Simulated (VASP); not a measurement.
# LaTi7O15 (a cell with a defect) in VASP: notebook, part 2 of 3

VASP 6.6.1.

## (3) Single point, PBE

Input file INCAR:

```
PREC = Accurate ; ENCUT = 520
EDIFF = 1E-6 ; ISMEAR = -1
SIGMA = 0.01 ; LREAL = F
LASPH = T ; NELM = 200
ALGO = Normal ; ISIF = 2
LWAVE = F ; LCHARG = F
GGA = PE ; NELECT = 184.0
NBANDS = 110 ; GGA_COMPAT = F
LMAXMIX = 6
```

Input file KPOINTS:

```
regular mesh
0
Gamma
  1 1 1
```

Input file POSCAR:

```
LaTi7O15
1.0
    4.6435389800      4.6435389800      0.0000000000
   -4.6435389800      4.6435389800      0.0000000000
    0.0000000000      0.0000000000      5.9273749100
Ti La O
7 1 15
Direct
    0.0209038840      0.4575378842     -0.0176089756
    0.4393632763     -0.0283627424     -0.0373887266
   -0.0160701784     -0.0129520825      0.2102387682
    0.0714501378      0.4461639084      0.4584147352
    0.4909589453      0.0282256702      0.4760827589
   -0.0431804279     -0.0576310442      0.7144144017
    0.4958203237      0.5098796436      0.7318410031
    0.6198943333      0.5888619675      0.2392782676
    0.2423997095      0.4499039437      0.2287975741
    0.6899362779     -0.0377615006      0.2667059236
    0.0032474154      0.1505357235     -0.0236943001
   -0.0095050349      0.7484961395      0.0472489094
    0.4149595833      0.6998601743     -0.0329321163
    0.2913856233      0.0117846540      0.2565397032
    0.8718099530      0.3745939266      0.2605451863
    0.2107380824      0.4253444428      0.7494170805
    0.6767394467     -0.0111798351      0.7958882425
   -0.0080268520      0.1397009916      0.5177303691
    0.4792566638      0.7193875220      0.5504013243
   -0.0244832660      0.7213586479      0.5173610657
    0.5334042657      0.2985993024      0.5212265205
    0.2753948024     -0.0043455003      0.7313478674
    0.7604718115      0.4726142086      0.8506721907
```

Potentials or basis: VASP PAW PBE potentials, release 64 (Ti_sv, La, O).

Run with:

```sh
> cat potpaw_PBE.64/Ti_sv/POTCAR potpaw_PBE.64/La/POTCAR potpaw_PBE.64/O/POTCAR > POTCAR
> mpirun -np 1 vasp_gam > vasp.out
```

OUTCAR:

```text
PREC = Accurate
   ENCUT = 520
   EDIFF = 1E-6
   ISMEAR = -1
   LREAL = F
   LASPH = T
   NELM = 200
   ISIF = 2
   GGA = PE
   NELECT = 184.0

 ion  position               nearest neighbor table
   1  0.021  0.458  0.982-  16 1.87  23 1.88  12 1.96  15 1.99  11 2.02   9 2.06   4 2.84   8 3.16

   2  0.439  0.972  0.963-  22 1.75  13 1.79  17 1.85  14 2.01  10 2.44   8 3.23
   3  0.984  0.987  0.210-  11 1.76  12 1.84  10 1.97  14 2.04  18 2.08
   4  0.071  0.446  0.458-   9 1.76  15 1.82  20 1.95  16 1.96  18 2.11   1 2.84
   5  0.491  0.028  0.476-  21 1.82  14 1.85  10 1.85  19 2.08  22 2.08  17 2.27
   6  0.957  0.942  0.714-  18 1.76  20 1.87  17 1.93  11 2.09  22 2.12  12 2.36
   7  0.496  0.510  0.732-  19 1.75  21 1.88  23 1.89  13 1.94  16 1.96   8 3.08   8 3.16
   8  0.620  0.589  0.239-  15 2.18  13 2.22  19 2.23  10 2.50  23 2.60  21 2.60   9 2.64   7 3.08
                             7 3.16   1 3.16   2 3.23
   9  0.242  0.450  0.229-   4 1.76   1 2.06   8 2.64
  10  0.690  0.962  0.267-   5 1.85   3 1.97   2 2.44   8 2.50
  11  0.003  0.151  0.976-   3 1.76   1 2.02   6 2.09
  12  0.990  0.748  0.047-   3 1.84   1 1.96   6 2.36
  13  0.415  0.700  0.967-   2 1.79   7 1.94   8 2.22
  14  0.291  0.012  0.257-   5 1.85   2 2.01   3 2.04
  15  0.872  0.375  0.261-   4 1.82   1 1.99   8 2.18
  16  0.211  0.425  0.749-   1 1.87   7 1.96   4 1.96
  17  0.677  0.989  0.796-   2 1.85   6 1.93   5 2.27
  18  0.992  0.140  0.518-   6 1.76   3 2.08   4 2.11
  19  0.479  0.719  0.550-   7 1.75   5 2.08   8 2.23
  20  0.976  0.721  0.517-   6 1.87   4 1.95
  21  0.533  0.299  0.521-   5 1.82   7 1.88   8 2.60
  22  0.275  0.996  0.731-   2 1.75   5 2.08   6 2.12
  23  0.760  0.473  0.851-   1 1.88   7 1.89   8 2.60

  LATTYP: Found a simple tetragonal cell.
 ALAT       =     6.5669558029
 C/A-ratio  =     0.9026061828

  Lattice vectors:

 A1 = (   4.6435389800,   4.6435389800,   0.0000000000)
 A2 = (  -4.6435389800,   4.6435389800,   0.0000000000)
 A3 = (   0.0000000000,   0.0000000000,   5.9273749100)

Analysis of symmetry for initial positions (statically):
=====================================================================
 Subroutine PRICEL returns:
 Original cell was already a primitive cell.

 Routine SETGRP: Setting up the symmetry group for a
 simple tetragonal supercell.

 Subroutine GETGRP returns: Found  1 space group operations
 (whereof  1 operations were pure point group operations)
 out of a pool of 16 trial point group operations.

The static configuration has the point symmetry C_1 .

Analysis of symmetry for dynamics (positions and initial velocities):
=====================================================================
 Subroutine PRICEL returns:
 Original cell was already a primitive cell.

 Routine SETGRP: Setting up the symmetry group for a
 simple tetragonal supercell.

 Subroutine GETGRP returns: Found  1 space group operations
 (whereof  1 operations were pure point group operations)
 out of a pool of 16 trial point group operations.

The dynamic configuration has the point symmetry C_1 .

 Subroutine INISYM returns: Found  1 space group operations
 (whereof  1 operations are pure point group operations),
 and found     1 'primitive' translations

----------------------------------------------------------------------------------------

                                     Primitive cell

  volume of cell :     255.6175

[... 78 lines left out ...]
     0.000000000  0.000000000  0.000000000

 Subroutine IBZKPT returns following result:
 ===========================================

 Found      1 irreducible k-points:

 Following reciprocal coordinates:
            Coordinates               Weight
  0.000000  0.000000  0.000000      1.000000
   k-points           NKPTS =      1   k-points in BZ     NKDIM =      1   number of bands    NBANDS=    110
   number of dos      NEDOS =    301   number of ions     NIONS =     23
   total plane-waves  NPLWV = 120000
   dimension x,y,z NGX =    50 NGY =   50 NGZ =   48
   dimension x,y,z NGXF=   100 NGYF=  100 NGZF=   96
   ions per type =               7   1  15
   NGX,Y,Z   is equivalent  to a cutoff of  12.66, 12.66, 13.46 a.u.
   NGXF,Y,Z  is equivalent  to a cutoff of  25.32, 25.32, 26.93 a.u.
 SYSTEM =  unknown system
   PREC   = accura    normal or accurate (medium, high low for compatibility)
   ISTART =      0    job   : 0-new  1-cont  2-samecut
   ICHARG =      2    charge: 1-file 2-atom 10-const
   ISPIN  =      1    spin polarized calculation?
   LNONCOLLINEAR =      F non collinear calculations
   LSORBIT =      F    spin-orbit coupling
   LASPH  =      T    aspherical Exc in radial PAW
   ENCUT  =  520.0 eV  38.22 Ry    6.18 a.u.  12.21 12.21 11.02*2*pi/ulx,y,z
   NELM   =    200;   NELMIN=  2; NELMDL= -5     # of ELM steps
   EDIFF  = 0.1E-05   stopping-criterion for ELM
   LREAL  =      F    real-space projection
[... 7 lines left out ...]
   TEBEG  =    0.0;   TEEND  =   0.0 temperature during run
   PSTRESS=    0.0 pullay stress
   NELECT =     184.0000    total number of electrons
   NUPDOWN=      -1.0000    fix difference up-down
   EMIN   =  10.00;   EMAX   =-10.00  energy-range for DOS
   EFERMI =   0.00;   METHOD = LEGACY
   ISMEAR =    -1;   SIGMA  =   0.01  broadening in eV -4-tet -1-fermi 0-gaus
   EFERMI_NEDOS =   21; number of points for ismear=-14 and -15
   IALGO  =     38    algorithm
   IMIX   =      4    mixing-type and parameters
     AMIX     =   0.40;   BMIX     =  1.00
     AMIX_MAG =   1.60;   BMIX_MAG =  1.00
  volume/ion in A,a.u.               =      11.11        75.00
  Fermi-wavevector in a.u.,A,eV,Ry     =   1.467182  2.772571 29.288204  2.152622
  Thomas-Fermi vector in A             =   2.582830
   LORBIT       =      0    0 simple, 1 ext, 2 COOP (PROOUT), +10 PAW based schemes
   GGA     = PE    functional components
   LHFCALC =     F    Hartree Fock is set to
   AEXX    =    0.0000 exact exchange contribution
   IVDW    =     0    specifies the selected vdW correction
   LEPSILON=     F    determine dielectric tensor
   LRPA    =     F    only Hartree local field effects (RPA)
 non-spin polarized calculation
  energy-cutoff  :      520.00
  volume of cell :      255.62
 maximum number of plane-waves:      3432
 NGX is ok and might be reduce to    50
   NGX = 25   NGY = 25   NGZ = 23

 number of electron     183.9999994 magnetization

 Free energy of the ion-electron system (eV)
  ---------------------------------------------------
  ext. energy  EPLUGINS =         0.00000000
  ---------------------------------------------------
  free energy    TOTEN  =      -207.28748667 eV

  energy without entropy =     -207.28748667  energy(sigma->0) =     -207.28748667

 E-fermi :   5.1976     XC(G=0): -11.1232

 val. band max:        4.8847367858   @ k =   0.0000   0.0000   0.0000
 cond. band min:       7.6539867805   @ k =   0.0000   0.0000   0.0000
 fundamental gap:      2.7692499947
 Fermi energy:         5.1976080998

 k-point     1 :       0.0000    0.0000    0.0000
  band No.  band energies     occupation
      1     -51.6273      2.00000
      2     -51.4271      2.00000
      3     -51.3873      2.00000
      4     -51.3459      2.00000
      5     -51.1784      2.00000
      6     -51.1371      2.00000
[... 96 lines left out ...]
    103       8.5805      0.00000
    104       8.6834      0.00000
 [bands above 104 left out]

------------------------ aborting loop because EDIFF is reached ----------------------------------------

  FORCE on cell =-STRESS in cart. coord.  units (eV):
  Direction    XX          YY          ZZ          XY          YZ          ZX
  --------------------------------------------------------------------------------------
  -------------------------------------------------------------------------------------
  Total       11.3608288     -1.5279888     23.3663867     -0.1810218     -0.6124976      3.4485810
  in kB       71.2082011     -9.5772358    146.4574804     -1.1346212     -3.8390558     21.6152580
  external PRESSURE =      69.3628152 kB  Pullay stress =       0.0000000 kB

 VOLUME and BASIS-vectors are now :
 -----------------------------------------------------------------------------
  energy-cutoff  :      520.00
  volume of cell :      255.62
      direct lattice vectors                 reciprocal lattice vectors
     4.643538980  4.643538980  0.000000000     0.107676495  0.107676495  0.000000000
    -4.643538980  4.643538980  0.000000000    -0.107676495  0.107676495  0.000000000
     0.000000000  0.000000000  5.927374910     0.000000000  0.000000000  0.168708748

 POSITION                                       TOTAL-FORCE (eV/Angst)
 -----------------------------------------------------------------------------------
     -2.02753      2.22166      5.82300         0.000860     -0.008258     -0.002626
     -2.47163      6.55204      5.70576         0.036852      0.047864      0.139293
     -0.01448      9.15231      1.24616         0.066716     -0.038055      0.123017
     -1.74000      2.40356      2.71720        -0.005256     -0.014461      0.123290
      2.14872      2.41085      2.82192         0.042439     -0.047982      0.088771
      0.06710      8.81896      4.23460         0.051037     -0.010660      0.115727
[... 15 lines left out ...]
     -3.34455      5.90217      4.33497        -0.103437     -0.030160     -0.107460
      1.33668      5.72588      5.04225        -0.041929     -0.038090      0.005830
 -----------------------------------------------------------------------------------
    total drift:                                0.002487     -0.000402      0.000332

  FREE ENERGIE OF THE ION-ELECTRON SYSTEM (eV)
  ---------------------------------------------------
  free  energy   TOTEN  =      -207.2874866712 eV

  energy  without entropy=     -207.2874866712  energy(sigma->0) =     -207.28748667
```

Wall time 85 s (1 thread of Intel Xeon 8481C, shared host); peak memory 0.33 GiB.

What came out:

| Item | Value |
| --- | --- |
| Free energy | -207.2875 eV |
| Largest force | 0.167 eV/Å |

Forces in eV/Å, atoms in the order of the input:
```
Ti   0.001 -0.008 -0.003
Ti   0.037  0.048  0.139
Ti   0.067 -0.038  0.123
Ti  -0.005 -0.014  0.123
Ti   0.042 -0.048  0.089
Ti   0.051 -0.011  0.116
Ti   0.025 -0.099  0.063
La   0.029 -0.055  0.016
O    0.093  0.079 -0.114
O    0.032  0.027 -0.073
O   -0.044  0.029 -0.094
O    0.031 -0.032 -0.031
O   -0.010  0.032  0.043
O   -0.027 -0.029 -0.037
O   -0.096 -0.066 -0.016
O    0.003  0.039 -0.007
O    0.056  0.011 -0.016
O   -0.062  0.096 -0.092
O   -0.044  0.047 -0.100
O    0.011  0.002 -0.031
O   -0.044  0.059  0.003
O   -0.103 -0.030 -0.107
O   -0.042 -0.038  0.006
```

Caveat: the k points lie up to 1.06 Å⁻¹ apart, too coarse for converged energies, forces and pressures; the cell carries a net charge on a neutralising background, which shifts energy and pressure; the cell is charged against a uniform background, so pressure and absolute levels hang on convention; spin-orbit coupling is left out, which moves the levels of the heavy elements.

(Continued in part 3 of 3.)
